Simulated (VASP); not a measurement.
Write the native input for VASP 6.6.1 that does the following.

```yaml
Task: single point
Functional: PBE
Potentials_or_basis: VASP PAW PBE potentials, release 64 (Si, O, Hf_pv)
Cutoff: 520 eV
k_mesh: 5 × 5 × 1
Occupations: gaussian, width 0.05 eV
Spin: no spin polarisation
Dipole_correction: no
Further_INCAR_settings: LREAL = Auto; ALGO = Normal; EDIFF = 1e-07; NBANDS = 156
```

The structure of Hf2Si5O4 (an interface model) lies in POSCAR:

```
Hf2Si5O4
1.0
    5.4700937548      0.0000000000      0.0000000000
    0.0000000000      5.4700937548      0.0000000000
    0.0000000000      0.0000000000     24.5361175095
Si O Hf
20 16 8
Direct
    0.2500000000      0.2500000000      0.0203781222
   -0.2500000000      0.7500000000      0.0203781222
   -0.5000000000      0.5000000000      0.0761132416
    0.0000000000      0.0000000000      0.0761132416
   -0.2500000000      0.2500000000      0.1318483609
   -0.7500000000      0.7500000000      0.1318483609
   -1.0000000000      0.5000000000      0.1875834803
   -0.5000000000      0.0000000000      0.1875834803
   -0.7500000000      0.2500000000      0.2433185997
   -1.2500000000      0.7500000000      0.2433185997
   -1.5000000000      0.5000000000      0.2990537191
   -1.0000000000      0.0000000000      0.2990537191
   -1.2500000000      0.2500000000      0.3547888385
   -1.7500000000      0.7500000000      0.3547888385
   -2.0000000000      0.5000000000      0.4105239579
   -1.5000000000      0.0000000000      0.4105239579
   -1.7500000000      0.2500000000      0.4662590773
   -2.2500000000      0.7500000000      0.4662590773
   -2.5000000000      0.5000000000      0.5219941967
   -2.0000000000      0.0000000000      0.5219941967
   -2.0000000000      0.0000000000      0.5965781238
   -2.1661529747      0.5000000000      0.5965781238
   -1.5968568048      0.5544653733      0.6744902286
   -1.5692961699      0.0544653733      0.6744902286
   -2.0968568048      0.1098118331      0.6939554351
   -2.0692961699     -0.3901881669      0.6939554351
   -1.5000000000     -0.3357227936      0.7718675400
   -1.6661529747      0.1642772064      0.7718675400
   -2.0000000000     -0.1572861593      0.7986265874
   -2.1661529747      0.3427138407      0.7986265874
   -1.5968568048      0.3971792140      0.8765386923
   -1.5692961699     -0.1028207860      0.8765386923
   -2.0968568048     -0.0474743262      0.8960038988
   -2.0692961699     -0.5474743262      0.8960038988
   -1.5000000000     -0.4930089529      0.9739160036
   -1.6661529747      0.0069910471      0.9739160036
   -1.8867557761      0.3319505331      0.6390154304
   -2.2793971986     -0.1680494669      0.6390154304
   -1.3867557761      0.3323266733      0.7294302333
   -1.7793971986     -0.1676733267      0.7294302333
   -1.8867557761      0.1746643738      0.8410638941
   -2.2793971986     -0.3253356262      0.8410638941
   -1.3867557761      0.1750405140      0.9314786970
   -1.7793971986     -0.3249594860      0.9314786970
```

One way to write it, as run:

INCAR

```
SYSTEM = Hf2Si5O4
PREC = Accurate ; ENCUT = 520
EDIFF = 1E-7 ; ISMEAR = 0
SIGMA = 0.05 ; LREAL = Auto
LASPH = .True. ; NELM = 100
ALGO = Normal ; ISIF = 2
LWAVE = .False. ; LCHARG = .False.
GGA = PE ; NBANDS = 156
LUSENCCL = .False.
```

KPOINTS

```
regular mesh
0
Gamma
  5 5 1
  0 0 0
```

Potentials or basis: VASP PAW PBE potentials, release 64 (Si, O, Hf_pv).

Launch:

```bash
$ cat potpaw_PBE.64/Si/POTCAR potpaw_PBE.64/O/POTCAR potpaw_PBE.64/Hf_pv/POTCAR > POTCAR
$ mpirun -np 1 vasp_std > vasp.out
```

Results of the run:

* Pressure: -5.7 GPa
* Largest force: 2.377 eV/Å
* Band gap on the k mesh: 0.06 eV (least direct gap 0.15 eV)

Caveat: spin-orbit coupling is left out, which moves the levels of the heavy elements.

Wall time 3.4 min on 1 × NVIDIA H100 80GB with 1 thread of Intel Xeon 8481C, with other jobs on the host, peak memory 2 GiB.
